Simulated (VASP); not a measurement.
# Si2Mo (Imm2) in VASP: a series of runs

The runs below take Si2Mo through single point, with PBEsol.

All numbers are computed with VASP 6.6.1; they aren't measurements. Logs are shortened: lines on timing, memory, paths and dates and some standing lists are left out, and cuts for length are marked.

## Step 1: The cell of the first run

It takes space group Imm2 (No. 44, orthorhombic). Conventional cell: a = 3.164 Å, b = 7.757 Å, c = 3.164 Å, α = 90.00°, β = 90.00°, γ = 90.00°. Si (site symmetry m) has 5 Mo at 2.46 to 2.70 Å and 9 Si at 2.56 to 3.16 Å within 3.3 Å. Mo (site symmetry mm2) has 10 Si at 2.46 to 2.70 Å and 4 Mo at 3.16 Å within 3.3 Å.

## Step 2: Single point, PBEsol (atoms displaced along a vibrational mode, the cell strained)

File INCAR:

```
PREC = Accurate
ENCUT = 520
EDIFF = 1E-7
ISMEAR = 0
SIGMA = 0.15
LREAL = False
LASPH = True
NELM = 80
ALGO = Normal
ISIF = 2
LWAVE = False
LCHARG = False
GGA = PS
NBANDS = 18
```

File KPOINTS:

```
regular mesh
0
Gamma
  18 18 18
```

File POSCAR:

```
Si2Mo
1.0
   -1.5818831369      1.5818831369      3.8784485199
    1.5818831369     -1.5818831369      3.8784485199
    1.5818831369      1.5818831369     -3.8784485199
Si Mo
2 1
Direct
    0.3350567058      0.2964389858     -0.0386177200
    0.6649432942      0.6263255742     -0.0386177200
    0.0000000000      0.0226071634      0.0226071634
```

Potentials or basis: VASP PAW PBE potentials, release 64 (Si, Mo_sv).

Run with:

```sh
cat potpaw_PBE.64/Si/POTCAR potpaw_PBE.64/Mo_sv/POTCAR > POTCAR
mpirun -np 1 vasp_std > vasp.out
```

OUTCAR:

```text
PREC = Accurate
   ENCUT = 520
   EDIFF = 1E-7
   ISMEAR = 0
   LREAL = False
   LASPH = True
   NELM = 80
   ISIF = 2
   GGA = PS

 ion  position               nearest neighbor table
   1  0.335  0.296  0.961-   3 2.46   3 2.46   2 2.56   2 2.60   2 2.60   2 2.60   2 2.60   3 2.61
                             3 2.70   3 2.70
   2  0.665  0.626  0.961-   3 2.46   3 2.46   1 2.56   1 2.60   1 2.60   1 2.60   1 2.60   3 2.61
                             3 2.70   3 2.70
   3  0.000  0.023  0.023-   2 2.46   1 2.46   1 2.46   2 2.46   1 2.61   2 2.61   2 2.70   1 2.70
                             2 2.70   1 2.70

  LATTYP: Found a body centered tetragonal cell.
 ALAT       =     3.1637662738
 C/A-ratio  =     2.4517920632

  Lattice vectors:

 A1 = (  -1.5818831369,   1.5818831369,   3.8784485199)
 A2 = (   1.5818831369,  -1.5818831369,   3.8784485199)
 A3 = (   1.5818831369,   1.5818831369,  -3.8784485199)

Analysis of symmetry for initial positions (statically):
=====================================================================
 Subroutine PRICEL returns:
 Original cell was already a primitive cell.

 Routine SETGRP: Setting up the symmetry group for a
 body centered tetragonal supercell.

 Subroutine GETGRP returns: Found  4 space group operations
 (whereof  4 operations were pure point group operations)
 out of a pool of 16 trial point group operations.

The static configuration has the point symmetry C_2v.

Analysis of symmetry for dynamics (positions and initial velocities):
=====================================================================
 Subroutine PRICEL returns:
 Original cell was already a primitive cell.

 Routine SETGRP: Setting up the symmetry group for a
 body centered tetragonal supercell.

 Subroutine GETGRP returns: Found  4 space group operations
 (whereof  4 operations were pure point group operations)
 out of a pool of 16 trial point group operations.

The dynamic configuration has the point symmetry C_2v.

 Subroutine INISYM returns: Found  4 space group operations
 (whereof  4 operations are pure point group operations),
 and found     1 'primitive' translations

----------------------------------------------------------------------------------------

                                     Primitive cell

  volume of cell :      38.8210

  direct lattice vectors                    reciprocal lattice vectors
    -1.581883137  1.581883137  3.878448520     0.000000000  0.316078975  0.128917529
     1.581883137 -1.581883137  3.878448520     0.316078975  0.000000000  0.128917529
     1.581883137  1.581883137 -3.878448520     0.316078975  0.316078975  0.000000000

  length of vectors
     4.477395609  4.477395609  4.477395609     0.341358532  0.341358532  0.447003173

  position of ions in fractional coordinates (direct lattice)
     0.335056706  0.296438986  0.961382280
     0.664943294  0.626325574  0.961382280
     0.000000000  0.022607163  0.022607163

  ion indices of the primitive-cell ions
   primitive index   ion index
                 1           1
                 2           2
                 3           3

----------------------------------------------------------------------------------------

 KPOINTS: regular mesh

Automatic generation of k-mesh.
 Grid dimensions read from file:
 generate k-points for:   18   18   18

 Generating k-lattice:

  Cartesian coordinates                     Fractional coordinates (reciprocal lattice)
     0.000000000  0.017559943  0.007162085     0.055555556 -0.000000000  0.000000000
     0.017559943  0.000000000  0.007162085    -0.000000000  0.055555556  0.000000000
     0.017559943  0.017559943  0.000000000     0.000000000  0.000000000  0.055555556

  Length of vectors
     0.018964363  0.018964363  0.024833510

  Shift w.r.t. Gamma in fractional coordinates (k-lattice)
     0.000000000  0.000000000  0.000000000

 Subroutine IBZKPT returns following result:
 ===========================================

 Found    865 irreducible k-points:

 Following reciprocal coordinates:
            Coordinates               Weight
  0.000000  0.000000  0.000000      1.000000
  0.055556  0.000000 -0.000000      4.000000
  0.000000  0.055556 -0.000000      4.000000
  0.111111  0.000000 -0.000000      4.000000
  0.000000  0.111111 -0.000000      4.000000
  0.166667  0.000000 -0.000000      4.000000
[... 16 lines left out ...]
  0.166667  0.055556 -0.000000      8.000000
  0.000000  0.222222 -0.055556      8.000000
 [... further k-points ...]
   k-points           NKPTS =    865   k-points in BZ     NKDIM =    865   number of bands    NBANDS=     18
   number of dos      NEDOS =    301   number of ions     NIONS =      3
   total plane-waves  NPLWV =  46656
   dimension x,y,z NGX =    36 NGY =   36 NGZ =   36
   dimension x,y,z NGXF=    72 NGYF=   72 NGZF=   72
   ions per type =               2   1
   NGX,Y,Z   is equivalent  to a cutoff of  13.37, 13.37, 13.37 a.u.
   NGXF,Y,Z  is equivalent  to a cutoff of  26.73, 26.73, 26.73 a.u.
 SYSTEM =  unknown system
   PREC   = accura    normal or accurate (medium, high low for compatibility)
   ISTART =      0    job   : 0-new  1-cont  2-samecut
   ICHARG =      2    charge: 1-file 2-atom 10-const
   ISPIN  =      1    spin polarized calculation?
   LNONCOLLINEAR =      F non collinear calculations
   LSORBIT =      F    spin-orbit coupling
   LASPH  =      T    aspherical Exc in radial PAW
   ENCUT  =  520.0 eV  38.22 Ry    6.18 a.u.   8.32  8.32  8.32*2*pi/ulx,y,z
   NELM   =     80;   NELMIN=  2; NELMDL= -5     # of ELM steps
   EDIFF  = 0.1E-06   stopping-criterion for ELM
   LREAL  =      F    real-space projection
   EDIFFG = 0.1E-05   stopping-criterion for IOM
   NSW    =      0    number of steps for IOM
   IBRION =     -1    ionic relax: 0-MD 1-quasi-New 2-CG
   NFREE  =      0    steps in history (QN), initial steepest desc. (CG)
   ISIF   =      2    stress and relaxation
   ISYM   =      2    0-nonsym 1-usesym 2-fastsym
   POTIM  = 0.5000    time-step for ionic-motion
   TEBEG  =    0.0;   TEEND  =   0.0 temperature during run
   PSTRESS=    0.0 pullay stress
   NELECT =      22.0000    total number of electrons
   NUPDOWN=      -1.0000    fix difference up-down
   EMIN   =  10.00;   EMAX   =-10.00  energy-range for DOS
   EFERMI =   0.00;   METHOD = LEGACY
   ISMEAR =     0;   SIGMA  =   0.15  broadening in eV -4-tet -1-fermi 0-gaus
   EFERMI_NEDOS =   21; number of points for ismear=-14 and -15
   IALGO  =     38    algorithm
   IMIX   =      4    mixing-type and parameters
     AMIX     =   0.40;   BMIX     =  1.00
     AMIX_MAG =   1.60;   BMIX_MAG =  1.00
  volume/ion in A,a.u.               =      12.94        87.33
  Fermi-wavevector in a.u.,A,eV,Ry     =   1.354753  2.560112 24.971530  1.835356
  Thomas-Fermi vector in A             =   2.481898
   LORBIT       =      0    0 simple, 1 ext, 2 COOP (PROOUT), +10 PAW based schemes
   GGA     = PS    functional components
   LHFCALC =     F    Hartree Fock is set to
   AEXX    =    0.0000 exact exchange contribution
   IVDW    =     0    specifies the selected vdW correction
   LEPSILON=     F    determine dielectric tensor
   LRPA    =     F    only Hartree local field effects (RPA)
 non-spin polarized calculation
 Gauss-broadening in eV      SIGMA  =   0.15
  energy-cutoff  :      520.00
  volume of cell :       38.82
 maximum number of plane-waves:      1064
 NGX is ok and might be reduce to    36

 number of electron      22.0000000 magnetization

 Free energy of the ion-electron system (eV)
  ---------------------------------------------------
  ext. energy  EPLUGINS =         0.00000000
  ---------------------------------------------------
  free energy    TOTEN  =       -24.84891440 eV

  energy without entropy =      -24.84605850  energy(sigma->0) =      -24.84748645

 E-fermi :  12.6979     XC(G=0): -12.6717

 val. band max:       12.6976281595   @ k =  -0.4444  -0.4444   0.3333
 cond. band min:      12.7042891195   @ k =  -0.3333   0.4444   0.5000
 fundamental gap:      0.0066609600
 Fermi energy:        12.6979416659

 k-point     1 :       0.0000    0.0000    0.0000
  band No.  band energies     occupation
      1     -47.8293      2.00000
      2     -22.0585      2.00000
      3     -21.9583      2.00000
      4     -21.9356      2.00000
      5      -0.9769      2.00000
      6       6.0973      2.00000
[... 10 lines left out ...]
     17      18.0618      0.00000
     18      18.5524      0.00000

 k-point     2 :       0.0556    0.0000   -0.0000
  band No.  band energies     occupation
      1     -47.8287      2.00000
      2     -22.0578      2.00000
      3     -21.9677      2.00000
      4     -21.9347      2.00000
      5      -0.9184      2.00000
      6       6.1068      2.00000
[... 10 lines left out ...]
     17      18.4347      0.00000
     18      18.5884      0.00000

 k-point     3 :       0.0000    0.0556   -0.0000
  band No.  band energies     occupation
      1     -47.8287      2.00000
      2     -22.0579      2.00000
      3     -21.9574      2.00000
      4     -21.9448      2.00000
      5      -0.9188      2.00000
      6       6.1057      2.00000
[... 10 lines left out ...]
     17      18.1055      0.00000
     18      18.8421      0.00000

 k-point     4 :       0.1111    0.0000   -0.0000
  band No.  band energies     occupation
      1     -47.8267      2.00000
      2     -22.0558      2.00000
      3     -21.9946      2.00000
      4     -21.9322      2.00000
      5      -0.7445      2.00000
      6       6.1235      2.00000
[... 375 lines left out ...]
      4     -21.9637      2.00000
      5      -0.6553      2.00000
      6       5.9883      2.00000
[... 10 lines left out ...]
     17      18.6925      0.00000
     18      19.5379      0.00000

 k-point    23 :       0.1667    0.0556   -0.0000
  band No.  band energies     occupation
      1     -47.8230      2.00000
      2     -22.0534      2.00000
      3     -22.0343      2.00000
      4     -21.9374      2.00000
      5      -0.3559      2.00000
      6       5.9097      2.00000
[... 10 lines left out ...]
     17      19.3484      0.00000
     18      20.2619      0.00000

 k-point    24 :       0.0000    0.2222   -0.0556
  band No.  band energies     occupation
      1     -47.8231      2.00000
      2     -22.0534      2.00000
      3     -22.0101      2.00000
      4     -21.9604      2.00000
      5      -0.3584      2.00000
      6       5.9134      2.00000
[... 10 lines left out ...]
     17      19.0636      0.00000
     18      20.3854      0.00000

 [... further k-points ...]

------------------------ aborting loop because EDIFF is reached ----------------------------------------

  FORCE on cell =-STRESS in cart. coord.  units (eV):
  Direction    XX          YY          ZZ          XY          YZ          ZX
  --------------------------------------------------------------------------------------
  -------------------------------------------------------------------------------------
  Total        1.9415331      2.5601094      2.1726579      0.0000000      0.0000000      0.0000000
  in kB       80.1287877    105.6579750     89.6675099      0.0000000      0.0000000      0.0000000
  external PRESSURE =      91.8180909 kB  Pullay stress =       0.0000000 kB

 VOLUME and BASIS-vectors are now :
 -----------------------------------------------------------------------------
  energy-cutoff  :      520.00
  volume of cell :       38.82
      direct lattice vectors                 reciprocal lattice vectors
    -1.581883137  1.581883137  3.878448520     0.000000000  0.316078975  0.128917529
     1.581883137 -1.581883137  3.878448520     0.316078975  0.000000000  0.128917529
     1.581883137  1.581883137 -3.878448520     0.316078975  0.316078975  0.000000000

 POSITION                                       TOTAL-FORCE (eV/Angst)
 -----------------------------------------------------------------------------------
      1.45971      1.58188     -1.27945         1.094982      0.000000     -0.309788
      1.45971      1.58188      1.27945         1.094982      0.000000      0.309788
      0.07152      0.00000      0.00000        -2.189965     -0.000000      0.000000
 -----------------------------------------------------------------------------------
    total drift:                               -0.000086     -0.000000     -0.000000

  FREE ENERGIE OF THE ION-ELECTRON SYSTEM (eV)
  ---------------------------------------------------
  free  energy   TOTEN  =       -24.8489143991 eV

  energy  without entropy=      -24.8460585021  energy(sigma->0) =      -24.84748645
```

Run time: 13 min. Hardware: 1 thread of Intel Xeon Platinum 8488C (Sapphire Rapids), shared host; peak memory 0.65 GiB.

Results:

| Item | Value |
| --- | --- |
| Free energy | -24.8489 eV |
| Pressure | 9.2 GPa |
| Largest force | 2.190 eV/Å |
| Band gap on the k mesh | zero (bands 11 and 12 overlap by 0.67 eV) |

Forces on the atoms (eV/Å):
```
Si   1.095  0.000 -0.310
Si   1.095  0.000  0.310
Mo  -2.190  0.000  0.000
```

Stress tensor (GPa, compression positive):
```
 8.01  0.00  0.00
 0.00 10.57  0.00
 0.00  0.00  8.97
```

Caveat: the cell differs from its parent crystal (atoms displaced along a vibrational mode, the cell strained); the cell stands under pressure; the PAW data sets were made with another functional, which shifts forces and pressure a little.

## Step 3: Single point, PBEsol (atoms displaced along a vibrational mode)

INCAR is that of step 2.

File KPOINTS:

```
Automatic mesh
0
Gamma
  18 18 18
```

File POSCAR:

```
Si2Mo
1.0
   -1.5951226549      1.5951226549      3.9109090651
    1.5951226549     -1.5951226549      3.9109090651
    1.5951226549      1.5951226549     -3.9109090651
Si Mo
2 1
Direct
    0.3350567058      0.2867845558     -0.0482721500
    0.6649432942      0.6166711442     -0.0482721500
    0.0000000000      0.0282589543      0.0282589543
```

Potentials or basis: VASP PAW PBE potentials, release 64 (Si, Mo_sv).

Run with:

```sh
cat potpaw_PBE.64/Si/POTCAR potpaw_PBE.64/Mo_sv/POTCAR > POTCAR
mpirun -np 1 vasp_std > vasp.out
```

Wall time 12 min (1 thread of Intel Xeon Platinum 8488C (Sapphire Rapids), shared host); peak memory 0.68 GiB.

Results (log left out):

* Free energy: -24.7769 eV
* Pressure: 4.7 GPa
* Largest force: 2.495 eV/Å
* Band gap on the k mesh: zero (bands 11 and 12 overlap by 0.57 eV)

Forces on the atoms (eV/Å):
```
Si   1.247  0.000 -0.357
Si   1.247  0.000  0.357
Mo  -2.495  0.000  0.000
```

Stress tensor (GPa, compression positive):
```
3.42 0.00 0.00
0.00 6.98 0.00
0.00 0.00 3.56
```

Levels at points of the mesh, in eV from the Fermi level:
| k point | band 8 | band 9 | band 10 | band 11 | band 12 | band 13 | band 14 | band 15 |
| --- | --- | --- | --- | --- | --- | --- | --- | --- |
| (0.00, 0.00, 0.00) | -3.27 | -2.75 | -2.38 | 0.24 | 2.44 | 3.20 | 3.72 | 3.93 |
| (0.50, 0.00, 0.00) | -4.59 | -2.68 | -2.30 | -0.55 | 2.22 | 3.22 | 4.13 | 4.42 |
| (0.00, 0.50, 0.00) | -4.30 | -2.58 | -2.57 | -0.73 | 2.36 | 3.24 | 4.03 | 4.35 |
| (0.50, 0.50, 0.00) | -5.16 | -4.45 | -3.15 | -1.15 | 2.34 | 2.74 | 2.92 | 3.71 |
| (0.50, 0.50, 0.50) | -2.32 | -0.76 | -0.64 | -0.59 | 0.01 | 0.73 | 4.93 | 5.05 |

Caveat: the cell differs from its parent crystal (atoms displaced along a vibrational mode); the cell stands under pressure; the PAW data sets were made with another functional, which shifts forces and pressure a little.

## Step 4: Single point, PBEsol (atoms displaced along a vibrational mode, the cell strained)

File INCAR:

```
SYSTEM = Si2Mo
  PREC = Accurate
  ENCUT = 520
  EDIFF = 1E-6
  ISMEAR = 0
  SIGMA = 0.15
  LREAL = .FALSE.
  LASPH = .TRUE.
  NELM = 60
  ALGO = Normal
  ISIF = 2
  LWAVE = .FALSE.
  LCHARG = .FALSE.
  GGA = PS
  NBANDS = 18
```

File KPOINTS:

```
Automatic mesh
0
G
  18 18 18
  0 0 0
```

File POSCAR:

```
Si2Mo
1.0
   -1.6217612032      1.6217612032      3.9762212465
    1.6217612032     -1.6217612032      3.9762212465
    1.6217612032      1.6217612032     -3.9762212465
Si Mo
2 1
Direct
    0.3350567058      0.2964389858     -0.0386177200
    0.6649432942      0.6263255742     -0.0386177200
    0.0000000000      0.0226071634      0.0226071634
```

Run with:

```sh
cat potpaw_PBE.64/Si/POTCAR potpaw_PBE.64/Mo_sv/POTCAR > POTCAR
mpirun -np 1 vasp_std > vasp.out
```

Wall time 8.8 min (1 thread of Intel Xeon Platinum 8488C (Sapphire Rapids), shared host); peak memory 0.7 GiB.

Results (log left out):

* Free energy: -24.8585 eV
* Pressure: -7.1 GPa
* Largest force: 1.631 eV/Å
* Band gap on the k mesh: zero (bands 11 and 12 overlap by 0.61 eV)

Forces in eV/Å, atoms in the order of the input:
```
Si   0.815  0.000 -0.082
Si   0.815  0.000  0.082
Mo  -1.631  0.000  0.000
```

Stress tensor (GPa, compression positive):
```
-7.15  0.00  0.00
 0.00 -5.56  0.00
 0.00  0.00 -8.70
```

Levels at points of the mesh, in eV from the Fermi level:
| k point | band 8 | band 9 | band 10 | band 11 | band 12 | band 13 | band 14 | band 15 |
| --- | --- | --- | --- | --- | --- | --- | --- | --- |
| (0.00, 0.00, 0.00) | -2.99 | -2.57 | -2.34 | 0.27 | 2.60 | 3.11 | 3.50 | 3.66 |
| (0.50, 0.00, 0.00) | -4.42 | -2.49 | -2.26 | -0.49 | 2.08 | 3.07 | 3.79 | 4.21 |
| (0.00, 0.50, 0.00) | -4.22 | -2.43 | -2.43 | -0.59 | 2.17 | 3.11 | 3.73 | 4.13 |
| (0.50, 0.50, 0.00) | -5.17 | -4.27 | -2.94 | -1.17 | 2.17 | 2.53 | 2.82 | 3.43 |
| (0.50, 0.50, 0.50) | -2.16 | -0.65 | -0.59 | -0.55 | -0.15 | 0.63 | 4.57 | 4.66 |

Caveat: the cell differs from its parent crystal (atoms displaced along a vibrational mode, the cell strained); the cell stands under tension; the PAW data sets were made with another functional, which shifts forces and pressure a little.

## Step 5: Summary

| cell | gap on the mesh (eV) | pressure (GPa) | largest force (eV/Å) |
| --- | --- | --- | --- |
| a = 4.477 Å, angles 138.6, 138.6, 60.0°, 3 atoms, atomic positions A | none | 9.2 | 2.19 |
| a = 4.515 Å, angles 138.6, 138.6, 60.0°, 3 atoms, atomic positions B | none | 4.7 | 2.49 |
| a = 4.590 Å, angles 138.6, 138.6, 60.0°, 3 atoms, atomic positions A | none | -7.1 | 1.63 |

Alike in all rows: task single point; level PBEsol; potentials or basis VASP PAW PBE potentials, release 64 (Si, Mo_sv); no spin polarisation; k mesh 18 × 18 × 18; cutoff (eV) 520; smearing gaussian 0.15 eV.

Caveats: the PAW data sets were made with another functional, which shifts forces and pressure a little; the cell stands under pressure (at least some runs); the cell stands under tension (at least some runs).

Absolute energies hang on the potentials; compare differences alone.
